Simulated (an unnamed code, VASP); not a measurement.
## One calculation of C, two programs

File INCAR:

```
ALGO = Normal
EDIFF = 1E-6
ENCUT = 520
GGA = PS
ISIF = 2
ISMEAR = 0
IVDW = 12
LASPH = True
LCHARG = False
LREAL = False
LWAVE = False
NBANDS = 11
NELM = 100
PREC = Accurate
SIGMA = 0.15
```

KPOINTS

```
k-points
0
Gamma
  21 21 12
```

The input POSCAR:

```
C
1.0
    2.4372596835      0.0000000000      0.0000000000
   -1.2186298418      2.1107288015      0.0000000000
    0.0000000000      0.0000000000      3.5001875387
C
2
Direct
    0.3474284648      0.6948569296      0.0000000000
    0.6525715352      0.3051430704      0.0000000000
```

Input for the unnamed code:

```yaml
crystal:
  lattice:
    - [2.4372596835, 0.0, 0.0]
    - [-1.2186298418, 2.1107288015, 0.0]
    - [0.0, 0.0, 3.5001875387]
  atoms:
    - { symbol: C, position: [0.3474284648, 0.6948569296, 0.0] }
    - { symbol: C, position: [0.6525715352, 0.3051430704, 0.0] }
basis:
  ecutwfc: 520.0
kpoints:
  mp_grid: { grid: [21, 21, 12] }
hamiltonian:
  xc: pbesol
  pseudopotentials: { kind: paw, paw: { folder: soft_1 } }
  dispersion: d3bj
scf:
  occupations: { method: gaussian, width: 0.15 }
output:
  forces: true
  stress: true
  eigenvalues: true
```

Change from the starting cell: mode 6 frozen in at +0.060 Å, equal normal strain along x, y and z -0.0083.

Alike in both runs: task single point; functional PBEsol; dispersion D3(BJ); k mesh 21 × 21 × 12; occupations gaussian, width 0.15 eV; no spin polarisation.

|  | VASP | unnamed code |
| --- | --- | --- |
| version | VASP 6.6.1 | unnamed code |
| potentials or method | VASP PAW PBE potentials, release 64 (C) | scalar-relativistic, plane waves, PAW |
| plane-wave cutoff (eV) | 520 | 520 |
| valence electrons in the cell | 8 | 8 |

|  | VASP | unnamed code | unnamed code less VASP |
| --- | --- | --- | --- |
| gap on the k mesh at the Fermi level (eV) | none | none | - |
| pressure (GPa) | 15.6 | 15.0 | -0.66 |
| traceless stress, the component that is largest in VASP (GPa) | 26.76 | 26.08 | -0.684 |
| rms of the force components (eV/Å) | 4.654 | 4.638 | -0.0159 |

VASP's potentials were made for PBE, not for PBEsol, and the unnamed code warns of the same on its side. Atom by atom the forces differ by 0.016 eV/Å (rms over components). A gap of «none» marks a metal or a gap that the smearing closes.

How long it took:

|  | unnamed code | VASP |
| --- | --- | --- |
| wall time | 20 s | not given |
| run on | 1 thread | 1 core |
| processor | Arm Neoverse N1 | Intel Xeon Platinum 8259CL (Skylake/Cascade Lake) |
| launch command | `dft run input.yaml --threads 1 --pin off --max-ram 2048MiB --backend cpu --events-out ev --progress --plain --runs-dir out` | `mpirun -np 1 vasp_std > vasp.out` |

Each run was timed once on a host shared with other jobs, which can slow it. A time includes anything else that the run computed. The unnamed code was a development build. These times show the scale of the cost.
